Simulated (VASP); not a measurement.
# Tb2Y2H (P6/mmm) in VASP: relaxation of cell and atoms with PBE

Aim: the relaxation of cell and atoms of Tb2Y2H with PBE.

All numbers are computed with VASP 6.6.1; they aren't measurements. Logs are shortened: lines on timing, memory, paths and dates and some standing lists are left out, and cuts for length are marked.

## 1. The cell of the first run

The structure is hexagonal, space group P6/mmm (No. 191). Conventional cell: a = 5.578 Å, b = 5.578 Å, c = 7.497 Å, α = 90.00°, β = 90.00°, γ = 120.00°. Tb (site symmetry 6mm) has 1 H at 2.08 Å within 2.8 Å. Within 4.2 Å of Y (site symmetry -6m2) lie 3 Y at 3.22 Å and 6 Tb at 3.63 Å. H (site symmetry 6/mmm) has 2 Tb at 2.08 Å within 2.8 Å.

The cell was generated, and may not be a known phase.

## 2. Relaxation of cell and atoms, PBE

File INCAR:

```
SYSTEM = Tb2Y2H
PREC = Accurate ; ENCUT = 500
EDIFF = 1E-7 ; ISMEAR = 0
SIGMA = 0.1 ; LREAL = .False.
LASPH = .True. ; NELM = 200
ALGO = Normal ; ISIF = 3
LWAVE = .False. ; LCHARG = .False.
GGA = PE ; IBRION = 2
NSW = 100 ; EDIFFG = -0.01
GGA_COMPAT = .False. ; NELMIN = 4
LMAXMIX = 6
```

File KPOINTS:

```
Automatic mesh
0
Gamma
  12 12 6
  0 0 0
```

File POSCAR:

```
Tb2Y2H
1.0
    5.5782439543      0.0000000000      0.0000000000
   -2.7891219771      4.8309009729      0.0000000000
    0.0000000000      0.0000000000      7.4966357137
Tb Y H
2 2 1
Direct
    0.0000000000      0.0000000000      0.2772768530
    0.0000000000      0.0000000000      0.7227231470
    0.3333333333      0.6666666667      0.5000000000
    0.6666666667      0.3333333333      0.5000000000
    0.0000000000      0.0000000000      0.0000000000
```

Potentials or basis: VASP PAW PBE potentials, release 64 (Tb_3, Y_sv, H), 4f in core.

Started as:

```console
> cat potpaw_PBE.64/Tb_3/POTCAR potpaw_PBE.64/Y_sv/POTCAR potpaw_PBE.64/H/POTCAR > POTCAR
> mpirun -np 1 vasp_std > vasp.out
```

OUTCAR:

```text
SYSTEM = Tb2Y2H
   PREC = Accurate
   ENCUT = 500
   EDIFF = 1E-7
   ISMEAR = 0
   LREAL = .False.
   LASPH = .True.
   NELM = 200
   ISIF = 3
   GGA = PE
   IBRION = 2
   NSW = 100
   EDIFFG = -0.01
   NELMIN = 4

 ion  position               nearest neighbor table
   1  0.000  0.000  0.277-   5 2.08   2 3.34   4 3.63   3 3.63   3 3.63   4 3.63   4 3.63   3 3.63

   2  0.000  0.000  0.723-   5 2.08   1 3.34   4 3.63   3 3.63   3 3.63   4 3.63   4 3.63   3 3.63

   3  0.333  0.667  0.500-   4 3.22   4 3.22   4 3.22   2 3.63   1 3.63   2 3.63   1 3.63   2 3.63
                             1 3.63
   4  0.667  0.333  0.500-   3 3.22   3 3.22   3 3.22   2 3.63   1 3.63   2 3.63   1 3.63   2 3.63
                             1 3.63
   5  0.000  0.000  0.000-   1 2.08   2 2.08

  LATTYP: Found a hexagonal cell.
 ALAT       =     5.5782439543
 C/A-ratio  =     1.3439060348

  Lattice vectors:

 A1 = (   5.5782439543,   0.0000000000,   0.0000000000)
 A2 = (  -2.7891219771,   4.8309009729,   0.0000000000)
 A3 = (   0.0000000000,   0.0000000000,   7.4966357137)

Analysis of symmetry for initial positions (statically):
=====================================================================
 Subroutine PRICEL returns:
 Original cell was already a primitive cell.

 Routine SETGRP: Setting up the symmetry group for a
 hexagonal supercell.

 Subroutine GETGRP returns: Found 24 space group operations
 (whereof 24 operations were pure point group operations)
 out of a pool of 24 trial point group operations.

The static configuration has the point symmetry D_6h.

Analysis of symmetry for dynamics (positions and initial velocities):
=====================================================================
 Subroutine PRICEL returns:
 Original cell was already a primitive cell.

 Routine SETGRP: Setting up the symmetry group for a
 hexagonal supercell.

 Subroutine GETGRP returns: Found 24 space group operations
 (whereof 24 operations were pure point group operations)
 out of a pool of 24 trial point group operations.

The dynamic configuration has the point symmetry D_6h.

 Subroutine INISYM returns: Found 24 space group operations
 (whereof 24 operations are pure point group operations),
 and found     1 'primitive' translations

----------------------------------------------------------------------------------------

                                     Primitive cell
[... 99 lines left out ...]
   EDIFFG = -.1E-01   stopping-criterion for IOM
   NSW    =    100    number of steps for IOM
   IBRION =      2    ionic relax: 0-MD 1-quasi-New 2-CG
   NFREE  =      1    steps in history (QN), initial steepest desc. (CG)
   ISIF   =      3    stress and relaxation
   ISYM   =      2    0-nonsym 1-usesym 2-fastsym
   POTIM  = 0.5000    time-step for ionic-motion
   TEBEG  =    0.0;   TEEND  =   0.0 temperature during run
   PSTRESS=    0.0 pullay stress
   NELECT =      41.0000    total number of electrons
   NUPDOWN=      -1.0000    fix difference up-down
   EMIN   =  10.00;   EMAX   =-10.00  energy-range for DOS
   EFERMI =   0.00;   METHOD = LEGACY
   ISMEAR =     0;   SIGMA  =   0.10  broadening in eV -4-tet -1-fermi 0-gaus
   EFERMI_NEDOS =   21; number of points for ismear=-14 and -15
   IALGO  =     38    algorithm
   IMIX   =      4    mixing-type and parameters
     AMIX     =   0.40;   BMIX     =  1.00
     AMIX_MAG =   1.60;   BMIX_MAG =  1.00
  volume/ion in A,a.u.               =      40.40       272.66
  Fermi-wavevector in a.u.,A,eV,Ry     =   0.962067  1.818043 12.593191  0.925573
  Thomas-Fermi vector in A             =   2.091494
   LORBIT       =      0    0 simple, 1 ext, 2 COOP (PROOUT), +10 PAW based schemes
   GGA     = PE    functional components
   LHFCALC =     F    Hartree Fock is set to
   AEXX    =    0.0000 exact exchange contribution
   IVDW    =     0    specifies the selected vdW correction
   LEPSILON=     F    determine dielectric tensor
   LRPA    =     F    only Hartree local field effects (RPA)
 conjugate gradient relaxation of ions
 non-spin polarized calculation
 Gauss-broadening in eV      SIGMA  =   0.10
  energy-cutoff  :      500.00
  volume of cell :      202.02
 maximum number of plane-waves:      5157
 NGX is ok and might be reduce to    42

--------------------------------------- Ionic step        1  -------------------------------------------

 number of electron      41.0000003 magnetization

 Free energy of the ion-electron system (eV)
  ---------------------------------------------------
  ext. energy  EPLUGINS =         0.00000000
  ---------------------------------------------------
  free energy    TOTEN  =       -22.80951697 eV

  energy without entropy =      -22.74025351  energy(sigma->0) =      -22.77488524

------------------------ aborting loop because EDIFF is reached ----------------------------------------

  FORCE on cell =-STRESS in cart. coord.  units (eV):
  Direction    XX          YY          ZZ          XY          YZ          ZX
  --------------------------------------------------------------------------------------
  -------------------------------------------------------------------------------------
  Total        0.0762769      0.0762769      0.0155524      0.0000000     -0.0000000     -0.0000000
  in kB        0.6049391      0.6049391      0.1233434      0.0000000     -0.0000000     -0.0000000
  external PRESSURE =       0.4444072 kB  Pullay stress =       0.0000000 kB
[... 143 lines left out ...]
--------------------------------------- Ionic step        5  -------------------------------------------

 number of electron      41.0000002 magnetization

 Free energy of the ion-electron system (eV)
  ---------------------------------------------------
  ext. energy  EPLUGINS =         0.00000000
  ---------------------------------------------------
  free energy    TOTEN  =       -22.81020468 eV

  energy without entropy =      -22.74060066  energy(sigma->0) =      -22.77540267

 E-fermi :   0.9049     XC(G=0):  -7.5708

 val. band max:        0.9047463141   @ k =   0.0833   0.0833   0.3333
 cond. band min:       0.9109538135   @ k =   0.1667   0.0833   0.3333
 fundamental gap:      0.0062074993
 Fermi energy:         0.9049308713

 k-point     1 :       0.0000    0.0000    0.0000
  band No.  band energies     occupation
      1     -41.7445      2.00000
      2     -41.6338      2.00000
      3     -22.0603      2.00000
      4     -22.0586      2.00000
      5     -22.0586      2.00000
      6     -21.9822      2.00000
[... 637 lines left out ...]
     23       1.3404      0.00000
     24       1.9578      0.00000

 [... further k-points ...]
[... 5 lines left out ...]
  --------------------------------------------------------------------------------------
  -------------------------------------------------------------------------------------
  Total        0.0350947      0.0350947     -0.0013393      0.0000000     -0.0000000      0.0000000
  in kB        0.2776412      0.2776412     -0.0105952      0.0000000     -0.0000000      0.0000000
  external PRESSURE =       0.1815624 kB  Pullay stress =       0.0000000 kB
[... 20 lines left out ...]
  FREE ENERGIE OF THE ION-ELECTRON SYSTEM (eV)
  ---------------------------------------------------
  free  energy   TOTEN  =       -22.8102046783 eV

  energy  without entropy=      -22.7406006619  energy(sigma->0) =      -22.77540267

 reached required accuracy - stopping structural energy minimisation
```

It took 15 min on 1 thread of Intel Xeon 6975P-C (Granite Rapids), shared host; peak memory 0.63 GiB.

What came out:

```
Free energy                           : -22.8102 eV
Relaxed volume                        : 40.50 Å³/atom
Relaxed cell                          : a = 5.592 Å, b = 5.592 Å, c = 7.478 Å, α = 90.00°, β = 90.00°, γ = 120.00°
Space group after relaxing (to 0.1 Å) : P6/mmm (No. 191)
Energy gained by relaxing             : 0.1 meV/atom
Ionic steps                           : 5
Pressure after relaxing               : 0.0 GPa
Largest force after relaxing          : 0.005 eV/Å
Band gap on the k mesh                : zero (an odd number of electrons rules out a gap without spin polarisation)
```

Forces on the atoms (eV/Å):
```
Tb   0.000  0.000 -0.005
Tb   0.000  0.000  0.005
Y    0.000  0.000  0.000
Y    0.000  0.000  0.000
H    0.000  0.000  0.000
```

Step by step:
```tsv
step	energy change (eV)	largest force (eV/Å)	pressure (GPa)	volume (Å³)
1	0.0000	0.0561	0.04	202.02
2	-0.0003	0.0334	0.02	202.35
3	-0.0005	0.0029	-0.02	202.78
4	-0.0006	0.0003	0.00	202.67
5	-0.0007	0.0052	0.02	202.52
```

Final structure:
```
Tb Y H
1.0
     5.59213    0.00000    0.00000
    -2.79606    4.84293    0.00000
     0.00000    0.00000    7.47796
Tb Y H
2 2 1
Cartesian
  0.0000 0.0000 2.0818
  2.7961 4.8429 5.3962
  0.0000 3.2286 3.7390
  2.7961 1.6143 3.7390
  0.0000 0.0000 0.0000
```

Caveat: spin-orbit coupling is left out, which moves the levels of the heavy elements; the 4f electrons are frozen in the core, so they carry no moment and show no levels.
